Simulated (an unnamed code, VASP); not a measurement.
RbTl in VASP and in the unnamed code

INCAR

```
PREC = Accurate
ENCUT = 600
EDIFF = 1E-7
ISMEAR = 0
SIGMA = 0.1
LREAL = False
LASPH = True
NELM = 60
ALGO = Fast
ISIF = 3
LWAVE = False
LCHARG = False
GGA = PE
IBRION = 2
NSW = 90
EDIFFG = -0.04
```

File KPOINTS:

```
Automatic mesh
0
Gamma
  4 4 4
```

Contents of POSCAR:

```
RbTl
1.0
    0.0000000000      3.2899552804      3.2899552804
    3.2899552804      0.0000000000      3.2899552804
    3.2899552804      3.2899552804      0.0000000000
Rb Tl
1 1
Direct
    0.0000000000      0.0000000000      0.0000000000
    0.5000000000      0.5000000000      0.5000000000
```

Input for the unnamed code:

```yaml
crystal:
  lattice:
    - [0.0, 3.2899552804, 3.2899552804]
    - [3.2899552804, 0.0, 3.2899552804]
    - [3.2899552804, 3.2899552804, 0.0]
  atoms:
    - { symbol: Rb, position: [0.0, 0.0, 0.0] }
    - { symbol: Tl, position: [0.5, 0.5, 0.5] }
basis:
  ecutwfc: 420
kpoints:
  mp_grid: { grid: [4, 4, 4] }
hamiltonian:
  xc: pbe
scf:
  occupations: { method: gaussian, width: 0.1 }
  lower_state_search: "off"
output:
  forces: true
  stress: true
  eigenvalues: true
relax:
  adjacent_minimum: "off"
  f_tol: 0.04
  max_steps: 70
  cell: { stress_tol: 0.4 }
```

Alike in both runs: task relaxation of cell and atoms; functional PBE; k mesh 4 × 4 × 4; occupations gaussian, width 0.1 eV; no spin polarisation.

|  | VASP | unnamed code |
| --- | --- | --- |
| version | VASP 6.6.1 | unnamed code |
| potentials or method | VASP PAW PBE potentials, release 64 (Rb_sv, Tl_d), cutoff 600 eV | scalar-relativistic, plane waves, PAW |
| valence electrons in the cell | 22 | 22 |

VASP gave:

* gap on the k mesh at the Fermi level, each at its own relaxed structure (eV): none
* relaxed volume (Å³/atom): 56.72
* relaxed cell length with the largest relative difference (Å): 5.434

**Question.** Estimate the unnamed code's values.

**Answer.** gap on the k mesh at the Fermi level, each at its own relaxed structure (eV): none; relaxed volume (Å³/atom): 54.52; relaxed cell length with the largest relative difference (Å): 5.362.

A gap of «none» marks a metal or a gap that the smearing closes.

The k mesh is coarse, so the values compare programs but aren't converged. Neither program's run includes spin-orbit coupling. Noted on VASP's run: the volume moved by over 15 %.

How long it took:

|  | VASP | unnamed code |
| --- | --- | --- |
| wall time | not given | 6.8 s |
| run on | 1 core | 1 thread |
| processor | Intel Xeon Platinum 8375C (Ice Lake) | Intel Xeon Platinum 8488C (Sapphire Rapids) |
| launch command | `mpirun -np 1 vasp_std > vasp.out` | `dft run input.yaml --threads 1 --pin off --max-ram 2560MiB --backend cpu --events-out ev --progress --plain --runs-dir out` |

Each run was timed once on a shared host, so it is rough. The unnamed code's time covers its whole relaxation, of 7 steps. The unnamed code was a development build.
